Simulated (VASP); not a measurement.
A run of VASP 6.6.1 is set up as follows.

Contents of INCAR:

```
ALGO = Normal ; EDIFF = 1E-7
ENCUT = 520 ; GGA = PS
ISIF = 2 ; ISMEAR = -1
LASPH = T ; LCHARG = T
LELF = T ; LREAL = F
LVHAR = T ; LWAVE = F
NBANDS = 20 ; NELM = 60
PREC = Accurate ; SIGMA = 0.1
```

File KPOINTS:

```
k-points
0
Gamma
  12 12 6
```

Contents of POSCAR:

```
MoS2
1.0
    3.1451555807      0.0000000000      0.0000000000
   -1.5725777903      2.7237846317      0.0000000000
    0.0000000000      0.0000000000      6.1045739087
Mo S
1 2
Direct
    0.0000000000      0.0000000000      0.5000000000
    0.3333333333      0.6666666667      0.2405494367
    0.6666666667      0.3333333333      0.7594505633
```

Potentials or basis: VASP PAW PBE potentials, release 64 (Mo_sv, S).

The run is started by

```console
$ cat potpaw_PBE.64/Mo_sv/POTCAR potpaw_PBE.64/S/POTCAR > POTCAR
$ mpirun -np 1 vasp_std > vasp.out
```

What does it give for the band gap on the k mesh?

Zero (bands 13 and 14 overlap by 1.03 eV).

Estimate the pressure.

0.0 GPa.

Caveat: the PAW data sets were made with another functional, which shifts forces and pressure a little; this functional lacks dispersion, which binds layers or chains, so the pressure and a relaxed spacing across them are unreliable.

Cost: the PBEsol single point behind this (3 atoms in its input) took 74 s (wall time) on one MPI rank of Intel Xeon Platinum 8375C (Ice Lake). The host was shared with other jobs, which can slow a run.
